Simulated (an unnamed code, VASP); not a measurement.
# One calculation of Bi2S3, two programs

```
CELL_PARAMETERS angstrom
11.34500 0.00000 0.00000
0.00000 3.99400 0.00000
0.00000 0.00000 11.19300
ATOMIC_POSITIONS crystal
Bi 0.48350 0.25000 0.32570
Bi 0.01650 0.75000 0.82570
Bi 0.98350 0.25000 0.17430
Bi 0.51650 0.75000 0.67430
Bi 0.34070 0.75000 0.03390
Bi 0.15930 0.25000 0.53390
Bi 0.84070 0.75000 0.46610
Bi 0.65930 0.25000 0.96610
S 0.28350 0.25000 0.19430
S 0.21650 0.75000 0.69430
S 0.78350 0.25000 0.30570
S 0.71650 0.75000 0.80570
S 0.54950 0.75000 0.12860
S 0.95050 0.25000 0.62860
S 0.04950 0.75000 0.37140
S 0.45050 0.25000 0.87140
S 0.37670 0.75000 0.44140
S 0.12330 0.25000 0.94140
S 0.87670 0.75000 0.05860
S 0.62330 0.25000 0.55860
```

Alike in both runs: task electric field gradients; functional LDA; k mesh 3 × 7 × 3; occupations fermi-dirac, width 0.02 eV; no spin polarisation.

|  | VASP | unnamed code |
| --- | --- | --- |
| version | VASP 6.6.1 | unnamed code |
| potentials or method | VASP PAW LDA potentials, release 64 (Bi_d, S) | plane-wave PAW, scalar-relativistic |
| plane-wave cutoff (eV) | 400 | 420 |
| valence electrons in the cell | 192 | 192 |

VASP gave:

- gap on the k mesh at the Fermi level (eV): 1.26
- pressure (GPa): -3.0
- traceless stress, the component that is largest in VASP (GPa): 0.47
- rms of the force components (eV/Å): 0.079
- size of Vzz on the site where it differs most (V/Å²): 97.3

Estimate the unnamed code's values.

gap on the k mesh at the Fermi level (eV): 1.26; pressure (GPa): -3.0; traceless stress, the component that is largest in VASP (GPa): 0.48; rms of the force components (eV/Å): 0.082; size of Vzz on the site where it differs most (V/Å²): 94.7.

LDA's correlation is that of Perdew and Zunger in VASP and of Perdew and Wang (1992) in the unnamed code. Atom by atom the forces differ by 0.006 eV/Å (rms over components). One of these differences is far larger than is usual between the two programs; its cause wasn't traced.

Spin-orbit coupling is off throughout.

How long it took:

|  | VASP | unnamed code |
| --- | --- | --- |
| wall time | not given | 29 s |
| run on | 1 core | 4 threads |
| processor | Intel Xeon 8259CL | Intel Xeon at 2.7 GHz |
| launch command | `mpirun -np 1 vasp_std > vasp.out` | `dft run input.yaml --threads 4 --pin off --max-ram 10240MiB --backend cpu --events-out ev --progress --plain --runs-dir out` |

Each time is that of a single run on a host shared with other jobs, which can slow it. A time includes anything else that the run computed. The unnamed code was a development build. These times show the scale of the cost.
